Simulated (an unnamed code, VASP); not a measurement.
One calculation of In2O3, two programs

The input POSCAR:

```
In2O3
1.0
    2.7544281000      1.5902698000      4.8537827300
   -2.7544281000      1.5902698000      4.8537827300
    0.0000000000     -3.1805396100      4.8537827300
In O
4 6
Direct
    0.3570913800      0.3570913800      0.3570913800
    0.1429086200      0.1429086200      0.1429086200
    0.6429086200      0.6429086200      0.6429086200
    0.8570913800      0.8570913800      0.8570913800
    0.5465609600      0.9534390400      0.2500000000
    0.2500000000      0.5465609600      0.9534390400
    0.9534390400      0.2500000000      0.5465609600
    0.4534390400      0.0465609600      0.7500000000
    0.7500000000      0.4534390400      0.0465609600
    0.0465609600      0.7500000000      0.4534390400
```

The input INCAR.step1:

```
SYSTEM = In2O3
  PREC = Accurate
  ENCUT = 520
  ISMEAR = -1
  SIGMA = 0.02
  LREAL = .FALSE.
  LASPH = .TRUE.
  NELM = 150
  MAGMOM = 0 0 0 0 0 0 0 0 0 0 0 0 0 0 0 0 0 0 0 0 0 0 0 0 0 0 0 0 0 0
  LSORBIT = .TRUE.
  GGA_COMPAT = .FALSE.
  NBANDS = 108
  GGA = PE
  ALGO = Normal
  EDIFF = 1E-4
  LWAVE = .TRUE.
  LCHARG = .FALSE.
  KPAR = 4
```

Contents of INCAR.step2:

```
SYSTEM = In2O3
  PREC = Accurate
  ENCUT = 520
  EDIFF = 1E-6
  ISMEAR = -1
  SIGMA = 0.02
  LREAL = .FALSE.
  LASPH = .TRUE.
  NELM = 150
  ALGO = Normal
  ISIF = 2
  LWAVE = .FALSE.
  LCHARG = .FALSE.
  MAGMOM = 0 0 0 0 0 0 0 0 0 0 0 0 0 0 0 0 0 0 0 0 0 0 0 0 0 0 0 0 0 0
  LORBIT = 11
  LSORBIT = .TRUE.
  GGA_COMPAT = .FALSE.
  LORBMOM = .TRUE.
  METAGGA = R2SCAN
  LMIXTAU = .TRUE.
  NBANDS = 108
  ISTART = 1
  KPAR = 4
```

KPOINTS

```
regular mesh
0
G
  4 4 4
  0 0 0
```

Input for the unnamed code:

```yaml
crystal:
  lattice:
    - [2.7544281, 1.5902698, 4.85378273]
    - [-2.7544281, 1.5902698, 4.85378273]
    - [0.0, -3.18053961, 4.85378273]
  atoms:
    - { symbol: In, position: [0.35709138, 0.35709138, 0.35709138] }
    - { symbol: In, position: [0.14290862, 0.14290862, 0.14290862] }
    - { symbol: In, position: [0.64290862, 0.64290862, 0.64290862] }
    - { symbol: In, position: [0.85709138, 0.85709138, 0.85709138] }
    - { symbol: O, position: [0.54656096, 0.95343904, 0.25] }
    - { symbol: O, position: [0.25, 0.54656096, 0.95343904] }
    - { symbol: O, position: [0.95343904, 0.25, 0.54656096] }
    - { symbol: O, position: [0.45343904, 0.04656096, 0.75] }
    - { symbol: O, position: [0.75, 0.45343904, 0.04656096] }
    - { symbol: O, position: [0.04656096, 0.75, 0.45343904] }
  symmetry: { tolerance: 0.0003 }
hamiltonian:
  xc: r2scan
  pseudopotentials: { kind: paw_fr, paw: { folder: soft_1 } }
basis:
  ecutwfc: 500
magnetization:
  noncollinear: true
  spin_orbit: true
scf:
  occupations: { method: fermi_dirac, width: 0.02 }
kpoints:
  mp_grid: { grid: [4, 4, 4], shift: [0, 0, 0] }
  band_path:
    path:
      - [0.0, 0.0, 0.0]
      - [0.5, 0.5, 0.5]
      - [0.76177014, 0.23822986, 0.5]
      - [0.5, -0.23822986, 0.23822986]
      - [0.5, 0.0, 0.0]
      - [0.0, 0.0, 0.0]
      - [0.36911493, -0.36911493, 0.0]
      - [0.63088507, 0.0, 0.36911493]
      - [0.5, 0.0, 0.5]
      - [0.0, 0.0, 0.0]
    npoints: 7
output:
  forces: true
  stress: true
  eigenvalues: true
  bader: true
  populations: true
  elf: true
  write_potential: true
  write_density: true
  volumetric_format: npy
  dos:
    e_range: [-12, 8]
    de: 0.05
    projected: { site_lists: { In: [In], O: [O] } }
    method: { smearing: { sigma: 0.1, scheme: gaussian } }
```

Alike in both runs: task single point; functional r2SCAN; k mesh 4 × 4 × 4; occupations fermi-dirac, width 0.02 eV; non-collinear spin, spin-orbit coupling.

|  | VASP | unnamed code |
| --- | --- | --- |
| version | VASP 6.6.1 | unnamed code |
| potentials or method | VASP PAW PBE potentials, release 64 (In_d, O) | PAW plane waves |
| plane-wave cutoff (eV) | 520 | 500 |
| valence electrons in the cell | 88 | 88 |

```csv
,VASP,unnamed code,unnamed code less VASP
pressure (GPa),0.9,0.0,-0.98
"traceless stress, the component that is largest in VASP (GPa)",-0.07,0.02,+0.086
rms of the force components (eV/Å),0.008,0.001,-0.0064
```

VASP's potentials were made for PBE, not for r2SCAN. Atom by atom the forces differ by 0.007 eV/Å (rms over components).

Cost of the runs:

- unnamed code: 79 s of wall time on 4 threads of an AMD EPYC 9R14 (Zen 4), started by `dft run input.yaml --threads 4 --pin off --max-ram 10240MiB --backend cpu --events-out ev --progress --plain --runs-dir out`.

Each run was timed once on a host shared with other jobs, which can slow it. A run may also have computed things that aren't shown. The unnamed code was a development build. These times show the scale of the cost.
